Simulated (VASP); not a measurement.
The system is CsSnI3.

```
CELL_PARAMETERS angstrom
6.20570 0.00000 0.00000
0.00000 6.20570 0.00000
0.00000 0.00000 6.20570
ATOMIC_POSITIONS crystal
Cs 0.00000 0.00000 0.00000
I 0.50000 0.50000 0.00000
I 0.50000 0.00000 0.50000
I 0.00000 0.50000 0.50000
Sn 0.50000 0.50000 0.50000
```

```yaml
Program: VASP 6.6.1
Task: relaxation of cell and atoms
Functional: PBE
Potentials_or_basis: VASP PAW PBE potentials, release 64 (Cs_sv, I, Sn_d)
Cutoff: 600 eV
k_mesh: 5 × 5 × 5
Occupations: fermi-dirac, width 0.05 eV
Spin: no spin polarisation
```

At the start: pressure 0.5 GPa; volume 47.80 Å³/atom.

Problem. How do energy, volume and symmetry change on relaxing?

Solution. Over 3 steps the energy falls by 2.5 meV/atom and the volume is 49.36 Å³/atom (+3.3 %); space group Pm-3m (No. 221, to 0.1 Å) before and after.

Step by step:
```tsv
step	energy change (eV)	largest force (eV/Å)	pressure (GPa)	volume (Å³)
1	0.0000	0.0000	0.53	238.99
2	-0.0113	0.0000	0.14	244.47
3	-0.0123	0.0000	-0.01	246.81
```

Final structure:
```
Cs I Sn
1.0
     6.27272    0.00000    0.00000
     0.00000    6.27272    0.00000
     0.00000    0.00000    6.27272
Cs I Sn
1 3 1
Direct
  0.00000 0.00000 0.00000
  0.50000 0.50000 0.00000
  0.50000 0.00000 0.50000
  0.00000 0.50000 0.50000
  0.50000 0.50000 0.50000
```

Time and hardware: the PBE cell relaxation behind this (5 atoms in its input) took 2.3 min of wall time on one MPI rank of AMD EPYC 9R45 (Zen 5). Launch command: `mpirun -np 1 vasp_std > vasp.out`. The host was shared with other jobs, which can slow a run.
